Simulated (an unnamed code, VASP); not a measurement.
One calculation of SnSe, two programs

```
Sn Se
1.0
    11.48162    0.00000    0.00000
     0.00000    4.16751    0.00000
     0.00000    0.00000    4.38632
Sn Se
4 4
Direct
  0.11763 0.25000 0.09534
  0.38237 0.75000 0.59534
  0.61763 0.25000 0.40466
  0.88237 0.75000 0.90466
  0.35698 0.25000 0.02303
  0.14302 0.75000 0.52303
  0.85698 0.25000 0.47697
  0.64302 0.75000 0.97697
```

Alike in both runs: task single point; functional PBEsol; k mesh 4 × 8 × 8; occupations gaussian, width 0.02 eV; no spin polarisation.

|  | VASP | unnamed code |
| --- | --- | --- |
| version | VASP 6.6.1 | unnamed code |
| potentials or method | VASP PAW PBE potentials, release 64 (Sn_d, Se) | scalar-relativistic, plane waves, PAW |
| plane-wave cutoff (eV) | 520 | 420 |
| valence electrons in the cell | 80 | 120 |

|  | VASP | unnamed code | unnamed code less VASP |
| --- | --- | --- | --- |
| gap on the k mesh at the Fermi level (eV) | 0.51 | 0.52 | +0.011 |
| least direct gap on the mesh (eV) | 0.77 | 0.78 | +0.009 |
| pressure (GPa) | -0.7 | -0.8 | -0.05 |
| rms of the force components (eV/Å) | 0.028 | 0.037 | +0.0090 |

VASP's potentials were made for PBE, not for PBEsol. Atom by atom the forces differ by 0.009 eV/Å (rms over components). VASP's potentials hold 80 valence electrons a cell and the unnamed code's 120, so a difference there can come from the potentials and not from the codes.

Run times:

|  | VASP | unnamed code |
| --- | --- | --- |
| wall time | not given | 172 s |
| run on | 1 core | 2 threads |
| processor | virtual AMD Turin | Intel Xeon Platinum 8175M (Skylake/Cascade Lake) |
| launch command | `mpirun -np 1 vasp_std > vasp.out` | `dft run input.yaml --threads 2 --pin off --max-ram 5120MiB --backend cpu --events-out ev --progress --plain --runs-dir out` |

Each time is that of a single run on a host shared with other jobs, which can slow it. A run may also have computed things that aren't shown. The unnamed code was a development build.
